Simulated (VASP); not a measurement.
Write the native input for VASP 6.6.1 that does the following.

| Quantity | Value |
| --- | --- |
| Task | single point |
| Functional | PBE |
| Dispersion | D3(BJ) |
| Potentials or basis | VASP PAW PBE potentials, release 64 (Ga_d, Se) |
| Cutoff | 500 eV |
| k mesh | 4 × 4 × 4 |
| Occupations | fermi-dirac, width 0.1 eV |
| Spin | no spin polarisation |
| Dipole correction | no |
| Further INCAR settings | ALGO = Normal; EDIFF = 1e-06; NBANDS = 30 |

The structure of Ga3Se lies in POSCAR:

```
Ga3Se
1.0
    4.3413100000      0.0021800000      0.0006200000
    0.0021800000      4.4800900000     -0.0006700000
    0.0006200000     -0.0006700000      4.3779600000
Ga Se
3 1
Direct
    0.0008500000      0.5021400000      0.4971400000
    0.5029822418     -0.0038941972      0.5061293165
    0.5008500000      0.4974000000      0.0063700000
    0.9934600000      0.0000500000      0.9935300000
```

One way to write it, as run:

INCAR

```
SYSTEM = Ga3Se
PREC     = Accurate       ! precision mode
ENCUT    = 500            ! plane-wave cutoff, eV
EDIFF    = 1E-6           ! SCF threshold, eV
ISMEAR   = -1             ! smearing method
SIGMA    = 0.1            ! smearing width, eV
LREAL    = .False.        ! projectors in reciprocal space
LASPH    = .True.         ! aspherical terms in the spheres
NELM     = 120            ! most SCF steps
ALGO     = Normal         ! electronic algorithm
ISIF     = 2              ! what is computed and relaxed
LWAVE    = .False.        ! write WAVECAR
LCHARG   = .False.        ! write CHGCAR
GGA      = PE             ! functional
IVDW     = 12             ! dispersion correction
NBANDS   = 30             ! bands
GGA_COMPAT= .False.
```

KPOINTS

```
regular mesh
0
Gamma
  4 4 4
  0 0 0
```

Potentials or basis: VASP PAW PBE potentials, release 64 (Ga_d, Se).

The run is started by

```bash
$ cat potpaw_PBE.64/Ga_d/POTCAR potpaw_PBE.64/Se/POTCAR > POTCAR
$ mpirun -np 1 vasp_std > vasp.out
```

Results of the run:

```
Pressure                   : -1.6 GPa
Largest force              : 0.041 eV/Å
Dispersion energy per atom : -0.300 eV
```

Caveat: the k points lie up to 0.36 Å⁻¹ apart; pairwise dispersion overbinds metals, which lowers pressure and volume.

It took 24 s on 1 thread of Intel(R) Xeon(R) 6975P-C (Granite Rapids), with other jobs on the host, peak memory 0.23 GiB.
